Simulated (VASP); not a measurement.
Set up this calculation in VASP 6.6.1, as the native input.

```yaml
Task: single point
Functional: PBE
Potentials_or_basis: VASP PAW PBE potentials, release 64 (Al, P)
Cutoff: 500 eV
k_mesh: 8 × 8 × 8
Occupations: fermi-dirac, width 0.02 eV
Spin: no spin polarisation
Dipole_correction: no
Further_INCAR_settings: ALGO = Normal; EDIFF = 1e-06; NBANDS = 11
```

The structure of AlP lies in POSCAR:

```
AlP
1.0
    0.0000000000      2.6844755780      2.7917456880
    2.6844755780      0.0000000000      2.7917456880
    2.6844755780      2.6844755780      0.0000000000
Al P
1 1
Direct
    0.0000000000      0.0000000000      0.0000000000
    0.2500000000      0.2500000000      0.2500000000
```

This cell differs from its parent crystal: epitaxial xy strain -2.0%.

One way to write it, as run:

INCAR

```
PREC = Accurate
ENCUT = 500
EDIFF = 1E-6
ISMEAR = -1
SIGMA = 0.02
LREAL = False
LASPH = True
NELM = 120
ALGO = Normal
ISIF = 2
LWAVE = False
LCHARG = False
GGA = PE
NBANDS = 11
GGA_COMPAT = False
```

KPOINTS

```
regular mesh
0
Gamma
  8 8 8
```

Potentials or basis: VASP PAW PBE potentials, release 64 (Al, P).

Launch:

```bash
$ cat potpaw_PBE.64/Al/POTCAR potpaw_PBE.64/P/POTCAR > POTCAR
$ mpirun -np 1 vasp_std > vasp.out
```

It gave:

```yaml
Pressure: 3.2 GPa
Band_gap_on_the_k_mesh: 1.42 eV (least direct gap 3.32 eV)
```

Caveat: the cell differs from its parent crystal (epitaxial xy strain -2.0%); the cell stands under pressure.

Run time: 34 s on 1 thread of Intel Xeon 8259CL, with other jobs on the host, peak memory 0.16 GiB.
